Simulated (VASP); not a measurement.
Set up this calculation in VASP 6.6.1, as the native input.

```yaml
Task: relaxation of cell and atoms
Functional: PBE
Dispersion: D3(BJ)
Potentials_or_basis: VASP PAW PBE potentials, release 64 (Ta_pv)
Cutoff: 500 eV
k_mesh: 13 × 13 × 13
Occupations: fermi-dirac, width 0.1 eV
Spin: no spin polarisation
Dipole_correction: no
Further_INCAR_settings: ALGO = Normal; EDIFF = 1e-07; IBRION = 2; EDIFFG = -0.01; NSW = 80; ISIF = 3
```

The structure of Ta lies in POSCAR:

```
Ta
1.0
    2.8601010224     -0.0000000158     -0.0000000274
   -0.9533669925      2.6965291090     -0.0000000274
   -0.9533669925     -1.3482645149      2.3352627333
Ta
1
Direct
    0.0000000000      0.0000000000      0.0000000000
```

One way to write it, as run:

INCAR

```
PREC = Accurate
ENCUT = 500
EDIFF = 1E-7
ISMEAR = -1
SIGMA = 0.1
LREAL = F
LASPH = T
NELM = 120
ALGO = Normal
ISIF = 3
LWAVE = F
LCHARG = F
GGA = PE
IVDW = 12
IBRION = 2
NSW = 80
EDIFFG = -0.01
GGA_COMPAT = F
NELMIN = 4
```

KPOINTS

```
regular mesh
0
Gamma
  13 13 13
```

Potentials or basis: VASP PAW PBE potentials, release 64 (Ta_pv).

The run is started by

```bash
$ cat potpaw_PBE.64/Ta_pv/POTCAR > POTCAR
$ mpirun -np 1 vasp_std > vasp.out
```

It gave:

The relaxed volume is 17.79 Å³/atom and the relaxed cell is a = 2.848 Å, b = 2.848 Å, c = 2.848 Å, α = 109.47°, β = 109.47°, γ = 109.47°. The space group after relaxing (to 0.1 Å) is Im-3m (No. 229), the energy gained by relaxing is 1.8 meV/atom and the ionic steps are 3. The pressure after relaxing is 0.0 GPa. The band gap on the k mesh is zero (an odd number of electrons rules out a gap without spin polarisation) and the dispersion energy per atom is -0.671 eV.

Caveat: spin-orbit coupling is left out, which moves the levels of the heavy elements.

Run time: 17 s on 1 thread of Intel Xeon 8481C, with other jobs on the host, peak memory 0.16 GiB.
